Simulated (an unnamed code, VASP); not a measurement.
# One calculation of InGaP2, two programs

```
In Ga P
1.0
     7.03526    0.00000    0.00000
     5.86679    3.88273    0.00000
     5.86679    1.76555    3.45810
In Ga P
1 1 2
Cartesian
  9.3891 2.8255 1.7299
  0.0041 0.0012 0.0008
  2.2443 0.6754 0.4135
  11.8236 3.5582 2.1785
```

Alike in both runs: task single point; functional LDA; k mesh 3 × 3 × 3; no spin polarisation.

```csv
,VASP,unnamed code
version,VASP 6.6.1,unnamed code
potentials or method,"VASP PAW LDA potentials, release 64 (In_d, Ga_d, P), cutoff 500 eV","plane waves, PAW"
occupations,"gaussian, width 0.01 eV",fixed
valence electrons in the cell,36,36
```

```csv
,VASP,unnamed code,unnamed code less VASP
pressure (GPa),-3.9,-4.0,-0.02
"traceless stress, the component that is largest in VASP (GPa)",-1.50,-1.52,-0.013
rms of the force components (eV/Å),0.043,0.043,+0.0002
```

LDA's correlation is that of Perdew and Zunger in VASP and of Perdew and Wang (1992) in the unnamed code. Atom by atom the forces differ by 0.002 eV/Å (rms over components).

The k mesh is coarse, so the values compare programs but aren't converged.
